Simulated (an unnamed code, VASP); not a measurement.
## InAs in VASP and in the unnamed code

```
In As
1.0
     0.00000    2.92798    2.92798
     2.92798    0.00000    2.92798
     2.92798    2.92798    0.00000
In As
1 1
Direct
  0.00000 0.00000 0.00000
  0.50000 0.50000 0.50000
```

Alike in both runs: task single point; functional PBE; k mesh 12 × 12 × 12; occupations gaussian, width 0.1 eV; no spin polarisation.

|  | VASP | unnamed code |
| --- | --- | --- |
| version | VASP 6.6.1 | unnamed code |
| potentials or method | VASP PAW PBE potentials, release 64 (In_d, As) | scalar-relativistic, plane waves, PAW |
| plane-wave cutoff (eV) | 500 | 420 |
| valence electrons in the cell | 18 | 28 |

|  | VASP | unnamed code | unnamed code less VASP |
| --- | --- | --- | --- |
| gap on the k mesh at the Fermi level (eV) | none | none | - |
| pressure (GPa) | -2.9 | -2.9 | -0.02 |

A gap of «none» marks a metal or a gap that the smearing closes. VASP's potentials hold 18 valence electrons a cell and the unnamed code's 28, so a difference there can come from the potentials and not from the codes.
